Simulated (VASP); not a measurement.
# Ti2Co (Fd-3m) in VASP: further runs

Ti2Co is run at these levels: PBEsol; tasks: single point.

Program: VASP 6.6.1. These are calculated values, not measurements. Logs are shortened: lines on timing, memory, paths and dates and some standing lists are left out, and cuts for length are marked.

## (1) The cell of the first run

The structure is cubic, space group Fd-3m (No. 227). The conventional cell has a = 6.639 Å, b = 6.639 Å, c = 6.639 Å, α = 90.00°, β = 90.00°, γ = 90.00°. Within 3.1 Å of Ti (site symmetry -3m) lie 6 Ti at 2.35 Å and 6 Co at 2.75 Å. Co (site symmetry -43m) has 12 Ti at 2.75 Å and 4 Co at 2.87 Å within 3.6 Å.

## (2) Single point, PBEsol, collinear spin, ferromagnetic start

File INCAR:

```
PREC     = Accurate       # precision mode
ENCUT    = 520            # plane-wave cutoff, eV
EDIFF    = 1E-6           # SCF threshold, eV
ISMEAR   = 0              # smearing method
SIGMA    = 0.1            # smearing width, eV
LREAL    = F              # projectors in reciprocal space
LASPH    = T              # aspherical terms in the spheres
NELM     = 150            # most SCF steps
ALGO     = Fast           # electronic algorithm
ISIF     = 2              # what is computed and relaxed
LWAVE    = F              # write WAVECAR
LCHARG   = F              # write CHGCAR
ISPIN    = 2              # spin polarisation
MAGMOM   = 0 0 0 0 3 3    # initial moments
LORBIT   = 11             # projections on sites
LMAXMIX  = 4              # l up to which the mixer works
GGA      = PS             # functional
NBANDS   = 46             # bands
```

File KPOINTS:

```
Automatic mesh
0
Gamma
  10 10 10
```

File POSCAR:

```
Ti2Co
1.0
    0.0000000000      3.3195214520      3.3195214520
    3.3195214520      0.0000000000      3.3195214520
    3.3195214520      3.3195214520      0.0000000000
Ti Co
4 2
Direct
    0.1250000000      0.1250000000      0.1250000000
    0.6250000000      0.1250000000      0.1250000000
    0.1250000000      0.1250000000      0.6250000000
    0.1250000000      0.6250000000      0.1250000000
    0.5000000000      0.5000000000      0.5000000000
    0.7500000000      0.7500000000      0.7500000000
```

Potentials or basis: VASP PAW PBE potentials, release 64 (Ti_sv, Co).

The run is started by

```console
cat potpaw_PBE.64/Ti_sv/POTCAR potpaw_PBE.64/Co/POTCAR > POTCAR
mpirun -np 1 vasp_std > vasp.out
```

OUTCAR:

```text
PREC = Accurate
   ENCUT = 520
   EDIFF = 1E-6
   ISMEAR = 0
   LREAL = F
   LASPH = T
   NELM = 150
   ISIF = 2
   ISPIN = 2
   LORBIT = 11
   GGA = PS

 ion  position               nearest neighbor table
   1  0.125  0.125  0.125-   2 2.35   3 2.35   4 2.35   3 2.35   4 2.35   2 2.35   6 2.75   5 2.75
                             6 2.75   5 2.75   6 2.75   5 2.75
   2  0.625  0.125  0.125-   1 2.35   3 2.35   4 2.35   1 2.35   3 2.35   4 2.35   5 2.75   6 2.75
                             5 2.75   5 2.75   6 2.75   6 2.75
   3  0.125  0.125  0.625-   1 2.35   1 2.35   2 2.35   4 2.35   4 2.35   2 2.35   6 2.75   5 2.75
                             6 2.75   5 2.75   6 2.75   5 2.75
   4  0.125  0.625  0.125-   1 2.35   3 2.35   1 2.35   2 2.35   3 2.35   2 2.35   5 2.75   6 2.75
                             5 2.75   6 2.75   6 2.75   5 2.75
   5  0.500  0.500  0.500-   1 2.75   3 2.75   4 2.75   1 2.75   2 2.75   3 2.75   1 2.75   2 2.75
                             4 2.75   2 2.75   3 2.75   4 2.75   6 2.87   6 2.87   6 2.87   6 2.87
   6  0.750  0.750  0.750-   2 2.75   3 2.75   4 2.75   1 2.75   2 2.75   4 2.75   1 2.75   2 2.75
                             3 2.75   1 2.75   3 2.75   4 2.75   5 2.87   5 2.87   5 2.87   5 2.87

  LATTYP: Found a face centered cubic cell.
 ALAT       =     6.6390429040

  Lattice vectors:

 A1 = (   0.0000000000,   3.3195214520,   3.3195214520)
 A2 = (   3.3195214520,   0.0000000000,   3.3195214520)
 A3 = (   3.3195214520,   3.3195214520,   0.0000000000)

Analysis of symmetry for initial positions (statically):
=====================================================================
 Subroutine PRICEL returns:
 Original cell was already a primitive cell.

 Routine SETGRP: Setting up the symmetry group for a
 face centered cubic supercell.

 Subroutine GETGRP returns: Found 48 space group operations
 (whereof 24 operations were pure point group operations)
 out of a pool of 48 trial point group operations.

The static configuration has the point symmetry T_d .
 The point group associated with its full space group is O_h .

Analysis of symmetry for dynamics (positions and initial velocities):
=====================================================================
 Subroutine PRICEL returns:
 Original cell was already a primitive cell.

 Routine SETGRP: Setting up the symmetry group for a
 face centered cubic supercell.

 Subroutine GETGRP returns: Found 48 space group operations
 (whereof 24 operations were pure point group operations)
 out of a pool of 48 trial point group operations.

The dynamic configuration has the point symmetry T_d .
 The point group associated with its full space group is O_h .

Analysis of structural, dynamic, and magnetic symmetry:
=====================================================================
 Subroutine PRICEL returns:
 Original cell was already a primitive cell.

 Routine SETGRP: Setting up the symmetry group for a
 face centered cubic supercell.

 Subroutine GETGRP returns: Found 48 space group operations
 (whereof 24 operations were pure point group operations)
 out of a pool of 48 trial point group operations.

The overall configuration has the point symmetry T_d .
 The point group associated with its full space group is O_h .

 Subroutine INISYM returns: Found 48 space group operations
 (whereof 24 operations are pure point group operations),
 and found     1 'primitive' translations

----------------------------------------------------------------------------------------

                                     Primitive cell

  volume of cell :      73.1571

  direct lattice vectors                    reciprocal lattice vectors
     0.000000000  3.319521452  3.319521452    -0.150624121  0.150624121  0.150624121
     3.319521452  0.000000000  3.319521452     0.150624121 -0.150624121  0.150624121
     3.319521452  3.319521452  0.000000000     0.150624121  0.150624121 -0.150624121

  length of vectors
     4.694512258  4.694512258  4.694512258     0.260888630  0.260888630  0.260888630

  position of ions in fractional coordinates (direct lattice)
     0.125000000  0.125000000  0.125000000
     0.625000000  0.125000000  0.125000000
     0.125000000  0.125000000  0.625000000
     0.125000000  0.625000000  0.125000000
     0.500000000  0.500000000  0.500000000
     0.750000000  0.750000000  0.750000000

  ion indices of the primitive-cell ions
   primitive index   ion index
                 1           1
                 2           2
                 3           3
                 4           4
                 5           5
                 6           6

----------------------------------------------------------------------------------------

 KPOINTS: Automatic mesh

Automatic generation of k-mesh.
 Grid dimensions read from file:
 generate k-points for:   10   10   10

 Generating k-lattice:

  Cartesian coordinates                     Fractional coordinates (reciprocal lattice)
    -0.015062412  0.015062412  0.015062412     0.100000000  0.000000000  0.000000000
     0.015062412 -0.015062412  0.015062412     0.000000000  0.100000000  0.000000000
     0.015062412  0.015062412 -0.015062412     0.000000000  0.000000000  0.100000000

  Length of vectors
     0.026088863  0.026088863  0.026088863

  Shift w.r.t. Gamma in fractional coordinates (k-lattice)
     0.000000000  0.000000000  0.000000000

 Subroutine IBZKPT returns following result:
 ===========================================

 Found     47 irreducible k-points:

 Following reciprocal coordinates:
            Coordinates               Weight
  0.000000  0.000000  0.000000      1.000000
  0.100000  0.000000  0.000000      8.000000
  0.200000  0.000000  0.000000      8.000000
  0.300000  0.000000  0.000000      8.000000
  0.400000  0.000000  0.000000      8.000000
  0.500000  0.000000  0.000000      4.000000
[... 16 lines left out ...]
  0.300000  0.300000  0.000000      6.000000
  0.400000  0.300000  0.000000     24.000000
 [... further k-points ...]
   k-points           NKPTS =     47   k-points in BZ     NKDIM =     47   number of bands    NBANDS=     46
   number of dos      NEDOS =    301   number of ions     NIONS =      6
   total plane-waves  NPLWV =  46656
   dimension x,y,z NGX =    36 NGY =   36 NGZ =   36
   dimension x,y,z NGXF=    72 NGYF=   72 NGZF=   72
   ions per type =               4   2
   NGX,Y,Z   is equivalent  to a cutoff of  12.75, 12.75, 12.75 a.u.
   NGXF,Y,Z  is equivalent  to a cutoff of  25.50, 25.50, 25.50 a.u.
 SYSTEM =  unknown system
   PREC   = accura    normal or accurate (medium, high low for compatibility)
   ISTART =      0    job   : 0-new  1-cont  2-samecut
   ICHARG =      2    charge: 1-file 2-atom 10-const
   ISPIN  =      2    spin polarized calculation?
   LNONCOLLINEAR =      F non collinear calculations
   LSORBIT =      F    spin-orbit coupling
   LASPH  =      T    aspherical Exc in radial PAW
   ENCUT  =  520.0 eV  38.22 Ry    6.18 a.u.   8.73  8.73  8.73*2*pi/ulx,y,z
   NELM   =    150;   NELMIN=  2; NELMDL= -5     # of ELM steps
   EDIFF  = 0.1E-05   stopping-criterion for ELM
   LREAL  =      F    real-space projection
   EDIFFG = 0.1E-04   stopping-criterion for IOM
   NSW    =      0    number of steps for IOM
   IBRION =     -1    ionic relax: 0-MD 1-quasi-New 2-CG
   NFREE  =      0    steps in history (QN), initial steepest desc. (CG)
   ISIF   =      2    stress and relaxation
   ISYM   =      2    0-nonsym 1-usesym 2-fastsym
   POTIM  = 0.5000    time-step for ionic-motion
   TEBEG  =    0.0;   TEEND  =   0.0 temperature during run
   PSTRESS=    0.0 pullay stress
   NELECT =      66.0000    total number of electrons
   NUPDOWN=      -1.0000    fix difference up-down
   EMIN   =  10.00;   EMAX   =-10.00  energy-range for DOS
   EFERMI =   0.00;   METHOD = LEGACY
   ISMEAR =     0;   SIGMA  =   0.10  broadening in eV -4-tet -1-fermi 0-gaus
   EFERMI_NEDOS =   21; number of points for ismear=-14 and -15
   IALGO  =     68    algorithm
   IMIX   =      4    mixing-type and parameters
     AMIX     =   0.40;   BMIX     =  1.00
     AMIX_MAG =   1.60;   BMIX_MAG =  1.00
  volume/ion in A,a.u.               =      12.19        82.28
  Fermi-wavevector in a.u.,A,eV,Ry     =   1.581870  2.989300 34.046012  2.502311
  Thomas-Fermi vector in A             =   2.681879
   LORBIT       =     11    0 simple, 1 ext, 2 COOP (PROOUT), +10 PAW based schemes
   GGA     = PS    functional components
   LHFCALC =     F    Hartree Fock is set to
   AEXX    =    0.0000 exact exchange contribution
   IVDW    =     0    specifies the selected vdW correction
   LEPSILON=     F    determine dielectric tensor
   LRPA    =     F    only Hartree local field effects (RPA)
 spin polarized calculation
 RMM-DIIS sequential band-by-band and
 Gauss-broadening in eV      SIGMA  =   0.10
  energy-cutoff  :      520.00
  volume of cell :       73.16
 maximum number of plane-waves:      1989
   NGX = 17   NGY = 17   NGZ = 17

 number of electron      65.9999985 magnetization       0.7430709

 Free energy of the ion-electron system (eV)
  ---------------------------------------------------
  ext. energy  EPLUGINS =         0.00000000
  ---------------------------------------------------
  free energy    TOTEN  =       -45.47547729 eV

  energy without entropy =      -45.43171757  energy(sigma->0) =      -45.45359743

 E-fermi :  10.5082     XC(G=0): -13.2348

 val. band max:       10.5074529282   @ k =   0.1000   0.1000   0.0000
 cond. band min:      10.5099092642   @ k =   0.4000   0.0000   0.0000
 fundamental gap:      0.0024563360
 Fermi energy:        10.5082476563

 spin component 1

 k-point     1 :       0.0000    0.0000    0.0000
  band No.  band energies     occupation
      1     -45.5639      1.00000
      2     -44.7444      1.00000
      3     -44.7444      1.00000
      4     -44.7444      1.00000
      5     -23.9185      1.00000
      6     -22.3049      1.00000
[... 37 lines left out ...]
     44      15.5019      0.00000
     45      15.5029      0.00000
[... 1063 lines left out ...]
      5     -23.1750      1.00000
      6     -22.3882      1.00000
[... 37 lines left out ...]
     44      14.1929      0.00000
     45      14.8710      0.00000

 [... further k-points ...]

 spin component 2

 k-point     1 :       0.0000    0.0000    0.0000
  band No.  band energies     occupation
      1     -45.5354      1.00000
      2     -44.7172      1.00000
      3     -44.7172      1.00000
      4     -44.7172      1.00000
      5     -23.8756      1.00000
      6     -22.2774      1.00000
[... 37 lines left out ...]
     44      15.2739      0.00000
     45      15.3562      0.00000
[... 1063 lines left out ...]
      5     -23.1333      1.00000
      6     -22.3561      1.00000
[... 37 lines left out ...]
     44      14.2592      0.00000
     45      14.8912      0.00000

 [... further k-points ...]

 [bands above 45 left out]

------------------------ aborting loop because EDIFF is reached ----------------------------------------

  FORCE on cell =-STRESS in cart. coord.  units (eV):
  Direction    XX          YY          ZZ          XY          YZ          ZX
  --------------------------------------------------------------------------------------
  -------------------------------------------------------------------------------------
  Total       10.9656011     10.9656011     10.9656011     -0.0000000     -0.0000000      0.0000000
  in kB      240.1522116    240.1522116    240.1522116     -0.0000000     -0.0000000      0.0000000
  external PRESSURE =     240.1522116 kB  Pullay stress =       0.0000000 kB

 VOLUME and BASIS-vectors are now :
 -----------------------------------------------------------------------------
  energy-cutoff  :      520.00
  volume of cell :       73.16
      direct lattice vectors                 reciprocal lattice vectors
     0.000000000  3.319521452  3.319521452    -0.150624121  0.150624121  0.150624121
     3.319521452  0.000000000  3.319521452     0.150624121 -0.150624121  0.150624121
     3.319521452  3.319521452  0.000000000     0.150624121  0.150624121 -0.150624121

 POSITION                                       TOTAL-FORCE (eV/Angst)
 -----------------------------------------------------------------------------------
      0.82988      0.82988      0.82988        -0.000000      0.000000     -0.000000
      0.82988      2.48964      2.48964        -0.000000      0.000000     -0.000000
      2.48964      2.48964      0.82988        -0.000000      0.000000     -0.000000
      2.48964      0.82988      2.48964        -0.000000      0.000000     -0.000000
      3.31952      3.31952      3.31952        -0.000000     -0.000000     -0.000000
      4.97928      4.97928      4.97928         0.000000      0.000000      0.000000
 -----------------------------------------------------------------------------------
    total drift:                                0.000000      0.000000      0.000000

  FREE ENERGIE OF THE ION-ELECTRON SYSTEM (eV)
  ---------------------------------------------------
  free  energy   TOTEN  =       -45.4754772882 eV

  energy  without entropy=      -45.4317175711  energy(sigma->0) =      -45.45359743

 total charge

# of ion       s       p       d       tot
------------------------------------------
    1        2.313   6.165   2.388  10.866
    2        2.313   6.165   2.388  10.866
    3        2.313   6.165   2.388  10.866
    4        2.313   6.165   2.388  10.866
    5        0.471   0.489   7.227   8.186
    6        0.471   0.489   7.227   8.186
--------------------------------------------------
tot         10.194  25.636  24.008  59.838

 magnetization (x)

# of ion       s       p       d       tot
------------------------------------------
    1       -0.000  -0.003   0.034   0.031
    2       -0.000  -0.003   0.034   0.031
    3       -0.000  -0.003   0.034   0.031
    4       -0.000  -0.003   0.034   0.031
    5        0.002  -0.003   0.328   0.328
    6        0.002  -0.003   0.328   0.328
--------------------------------------------------
tot          0.004  -0.017   0.791   0.779
```

Wall time 19 min (1 thread of Intel Xeon Platinum 8488C (Sapphire Rapids), shared host); peak memory 0.39 GiB.

Results:

- Free energy: -45.4755 eV
- Pressure: 24.0 GPa
- Net moment: 0.74 μB per cell
- Site moments: Ti +0.03; Co +0.33 μB
- Valence electrons inside the program's atomic spheres: Ti 10.87; Co 8.19

Levels at points of the mesh, in eV from the Fermi level:
Spin up:
| k point | band 32 | band 33 | band 34 | band 35 | band 36 | band 37 |
| --- | --- | --- | --- | --- | --- | --- |
| (0.00, 0.00, 0.00) | -0.02 | -0.02 | -0.01 | -0.01 | -0.01 | 4.18 |
| (0.50, 0.00, 0.00) | -0.52 | -0.11 | -0.11 | 1.10 | 1.10 | 1.30 |
| (0.50, 0.50, 0.00) | -0.48 | 0.42 | 0.42 | 0.68 | 0.68 | 1.66 |
Spin down:
```
           k point  band 29  band 30  band 31  band 32  band 33  band 34  band 35  band 36  band 37  band 38
(0.00, 0.00, 0.00)    -0.89    -0.89    -0.89     0.16     0.16     0.20     0.20     0.20     4.18     4.18
(0.50, 0.00, 0.00)    -0.47    -0.47    -0.47    -0.19    -0.10    -0.10     1.28     1.28     1.34     1.90
(0.50, 0.50, 0.00)    -0.48    -0.48    -0.20    -0.20     0.51     0.51     0.89     0.89     1.71     1.71
```

Caveat: the cell stands under pressure; the PAW data sets were made with another functional, which shifts forces and pressure a little.

## (3) Single point, PBEsol, collinear spin, ferromagnetic start

This run uses another cell than the first one, of 12.70 Å³/atom.

File INCAR:

```
ALGO = Normal
EDIFF = 1E-6
ENCUT = 520
GGA = PS
ISIF = 2
ISMEAR = 0
ISPIN = 2
LASPH = True
LCHARG = False
LMAXMIX = 4
LORBIT = 11
LREAL = False
LWAVE = False
MAGMOM = 0 0 0 0 0.65 0.65
NBANDS = 46
NELM = 150
PREC = Accurate
SIGMA = 0.1
```

File KPOINTS:

```
k-points
0
Gamma
  10 10 10
```

Changes to POSCAR since step 2:

```diff
@@ -2,5 +2,5 @@
 1.0
-    0.0000000000      3.3195214520      3.3195214520
-    3.3195214520      0.0000000000      3.3195214520
-    3.3195214520      3.3195214520      0.0000000000
+    0.0000000000      3.3650000000      3.3650000000
+    3.3650000000      0.0000000000      3.3650000000
+    3.3650000000      3.3650000000      0.0000000000
 Ti Co
```

Potentials or basis: VASP PAW PBE potentials, release 64 (Ti_sv, Co).

The run is started by

```console
cat potpaw_PBE.64/Ti_sv/POTCAR potpaw_PBE.64/Co/POTCAR > POTCAR
mpirun -np 1 vasp_std > vasp.out
```

Wall time 7.5 min (1 thread of Intel Xeon Platinum 8488C (Sapphire Rapids), shared host); peak memory 0.4 GiB.

The run converged. Its results:

```yaml
Free_energy: -45.8546 eV
Pressure: 15.8 GPa
Net_moment: 1.13 μB per cell
Site_moments: Ti +0.04; Co +0.52 μB
Valence_electrons_inside_the_program's_atomic_spheres: Ti 10.79; Co 8.12
```

Levels at points of the mesh, in eV from the Fermi level:
Spin up:
```
           k point  band 30  band 31  band 32  band 33  band 34  band 35  band 36  band 37  band 38  band 39
(0.00, 0.00, 0.00)    -1.19    -1.19    -0.10    -0.10    -0.10    -0.07    -0.07     4.01     4.01     4.01
(0.50, 0.00, 0.00)    -0.66    -0.57    -0.57    -0.12    -0.12     0.97     0.97     1.14     1.63     1.74
(0.50, 0.50, 0.00)    -0.58    -0.57    -0.57     0.33     0.33     0.56     0.56     1.57     1.57     1.77
```
Spin down:
| k point | band 29 | band 30 | band 31 | band 32 | band 33 | band 34 | band 35 | band 36 |
| --- | --- | --- | --- | --- | --- | --- | --- | --- |
| (0.00, 0.00, 0.00) | -0.82 | -0.82 | -0.82 | 0.19 | 0.19 | 0.23 | 0.23 | 0.23 |
| (0.50, 0.00, 0.00) | -0.43 | -0.41 | -0.41 | -0.14 | -0.10 | -0.10 | 1.19 | 1.25 |
| (0.50, 0.50, 0.00) | -0.57 | -0.57 | -0.13 | -0.13 | 0.45 | 0.45 | 0.89 | 0.89 |

Caveat: the cell stands under pressure; the PAW data sets were made with another functional, which shifts forces and pressure a little.

(Part 1 of 2 ends here.)
